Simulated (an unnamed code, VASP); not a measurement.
# KCl: VASP beside the unnamed code

```
K Cl
1.0
     4.45469    0.00000    0.00000
     0.00000    4.45469    0.00000
     0.00000    0.00000    6.40730
K Cl
2 2
Direct
  0.00000 0.00000 0.00000
  0.50000 0.50000 0.50000
  0.50000 0.50000 0.00000
  0.00000 0.00000 0.50000
```

Alike in both runs: task single point; functional HSE06; k mesh 4 × 4 × 4; no spin polarisation.

```csv
,VASP,unnamed code
version,VASP 6.6.1,unnamed code
potentials or method,"VASP PAW PBE potentials, release 64 (K_sv, Cl)","scalar-relativistic, plane waves, PAW"
plane-wave cutoff (eV),400,420
occupations,"gaussian, width 0.01 eV",fixed
valence electrons in the cell,32,32
```

The unnamed code gave:

```
gap on the k mesh at the Fermi level (eV)                     : 6.42
least direct gap on the mesh (eV)                             : 6.42
pressure (GPa)                                                : 0.1
traceless stress, the component that is largest in VASP (GPa) : -0.36
```

Task: Which values does VASP return?

Result: gap on the k mesh at the Fermi level (eV): 6.42; least direct gap on the mesh (eV): 6.42; pressure (GPa): 0.1; traceless stress, the component that is largest in VASP (GPa): -0.37.

The unnamed code's warnings: stress exchange threshold loose, stress scf threshold loose.

Run times:

|  | VASP | unnamed code |
| --- | --- | --- |
| wall time | not given | 75 s |
| run on | 1 core | 4 threads |
| processor | Intel Xeon 8259CL | Intel Xeon at 2.7 GHz |
| launch command | `mpirun -np 1 vasp_std > vasp.out` | `dft run input.yaml --threads 4 --pin off --max-ram 10240MiB --backend cpu --events-out ev --progress --plain --runs-dir out` |

Each run was timed once on a host shared with other jobs, which can slow it. A time includes anything else that the run computed. The unnamed code was a development build. These times show the scale of the cost.
